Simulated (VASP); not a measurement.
A run of VASP 6.6.1:

File INCAR:

```
SYSTEM = NaHfIr2
PREC = Accurate
ENCUT = 500
EDIFF = 1E-6
ISMEAR = 0
SIGMA = 0.1
LREAL = .FALSE.
LASPH = .TRUE.
NELM = 200
ALGO = Normal
ISIF = 2
LWAVE = .FALSE.
LCHARG = .FALSE.
ISPIN = 2
MAGMOM = 0 0 1 1
LORBIT = 11
LMAXMIX = 4
GGA = PE
NBANDS = 30
GGA_COMPAT = .FALSE.
```

KPOINTS

```
Automatic mesh
0
G
  4 4 4
  0 0 0
```

POSCAR

```
NaHfIr2
1.0
   -2.6579800674      2.6579800674      2.6603789421
    2.6579800674     -2.6579800674      2.6603789421
    2.6579800674      2.6579800674     -2.6603789421
Na Hf Ir
1 1 2
Direct
    0.5000000000      0.5000000000      0.0000000000
    0.0000000000      0.0000000000      0.0000000000
    0.5000000000      0.0000000000      0.5000000000
    0.0000000000      0.5000000000      0.5000000000
```

Potentials or basis: VASP PAW PBE potentials, release 64 (Na_pv, Hf_pv, Ir).

Command:

```console
$ cat potpaw_PBE.64/Na_pv/POTCAR potpaw_PBE.64/Hf_pv/POTCAR potpaw_PBE.64/Ir/POTCAR > POTCAR
$ mpirun -np 1 vasp_std > vasp.out
```

Hardware: 1 thread of Intel Xeon 8481C (shared host).

**Question.** Estimate the wall time of this run.

**Answer.** Wall time 94 s on 1 thread of Intel Xeon 8481C, on a shared host, peak memory 0.26 GiB. Counts: scf iterations 15, k points 13.
